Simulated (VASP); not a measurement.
Al16NO24 (a cell with a defect), 41 atoms in the cell. The cell holds a defect, 41 atoms: a = 5.181 Å, b = 10.361 Å, c = 10.361 Å, α = 55.29°, β = 55.29°, γ = 55.29°. 

* Program: VASP 6.6.1
* Task: single point
* Functional: PBE
* Potentials or basis: VASP PAW PBE potentials, release 64 (Al, O, N)
* Cutoff: 520 eV
* k mesh: 1 × 1 × 1, shifted
* Occupations: fermi-dirac, width 0.01 eV
* Spin: no spin polarisation
* Dipole correction: no
* Charge: -1
* Further INCAR settings: LREAL = Auto; ALGO = Normal; EDIFF = 1e-06; NBANDS = 124; NELECT = 198.0

Potentials or basis: VASP PAW PBE potentials, release 64 (Al, O, N).

Command:

```bash
$ cat potpaw_PBE.64/Al/POTCAR potpaw_PBE.64/O/POTCAR potpaw_PBE.64/N/POTCAR > POTCAR
$ mpirun -np 1 vasp_std > vasp.out
```

Hardware: 1 thread of Intel Xeon 8481C, with other jobs on the host.

Estimate the wall time of this run.

It took 3 min on 1 thread of Intel Xeon 8481C (shared host), peak memory 0.54 GiB. Counts: scf iterations 16, k points 1.
